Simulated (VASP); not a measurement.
Set up this calculation in VASP 6.6.1, as the native input.

```yaml
Task: single point
Functional: r2SCAN
Potentials_or_basis: VASP PAW PBE potentials, release 64 (Sn_d, O)
Cutoff: 520 eV
k_mesh: 8 × 8 × 8
Occupations: gaussian, width 0.01 eV
Spin: no spin polarisation
Dipole_correction: no
Further_INCAR_settings: ALGO = Normal; EDIFF = 1e-07; NBANDS = 20
```

Crystal: SnO2.

```
Sn O
1.0
     1.56129    0.90141    4.63492
    -1.56129    0.90141    4.63492
     0.00000   -1.80282    4.63492
Sn O
1 2
Direct
  0.50000 0.50000 0.50000
  0.23717 0.23717 0.23717
  0.76283 0.76283 0.76283
```

The input as run:

POSCAR

```
SnO2
1.0
    1.5612862027      0.9014090045      4.6349211758
   -1.5612862027      0.9014090045      4.6349211758
    0.0000000000     -1.8028180090      4.6349211758
Sn O
1 2
Direct
    0.5000000000      0.5000000000      0.5000000000
    0.2371700000      0.2371700000      0.2371700000
    0.7628300000      0.7628300000      0.7628300000
```

INCAR.step1

```
SYSTEM = SnO2
ALGO = Normal ; EDIFF = 1E-4
ENCUT = 520 ; GGA = PE
ISMEAR = 0 ; LASPH = .TRUE.
LCHARG = .FALSE. ; LREAL = .FALSE.
LWAVE = .TRUE. ; NBANDS = 20
NELM = 60 ; PREC = Accurate
SIGMA = 0.01
```

INCAR.step2

```
SYSTEM = SnO2
ALGO = Normal ; EDIFF = 1E-7
ENCUT = 520 ; ISIF = 2
ISMEAR = 0 ; ISTART = 1
LASPH = .TRUE. ; LCHARG = .FALSE.
LMIXTAU = .TRUE. ; LREAL = .FALSE.
LWAVE = .FALSE. ; METAGGA = R2SCAN
NBANDS = 20 ; NELM = 60
PREC = Accurate ; SIGMA = 0.01
```

KPOINTS

```
k-points
0
G
  8 8 8
  0 0 0
```

Potentials or basis: VASP PAW PBE potentials, release 64 (Sn_d, O).

Command:

```sh
$ cat potpaw_PBE.64/Sn_d/POTCAR potpaw_PBE.64/O/POTCAR > POTCAR
$ cp INCAR.step1 INCAR
$ mpirun -np 1 vasp_std > vasp.out
$ cp INCAR.step2 INCAR
$ mpirun -np 1 vasp_std > vasp.out
```

It gave:

```yaml
Pressure: 12.8 GPa
Largest_force: 0.788 eV/Å
Band_gap_on_the_k_mesh: 3.25 eV (least direct gap 3.47 eV)
```

Caveat: the stress differs along the axes, from 5 to 16 GPa; the PAW data sets were made with another functional, which shifts forces and pressure a little; spin-orbit coupling is left out, which moves the levels of the heavy elements.

It took 7.6 min on 1 thread of Intel(R) Xeon(R) Platinum 8559C (Emerald Rapids), with other jobs on the host, peak memory 0.28 GiB.
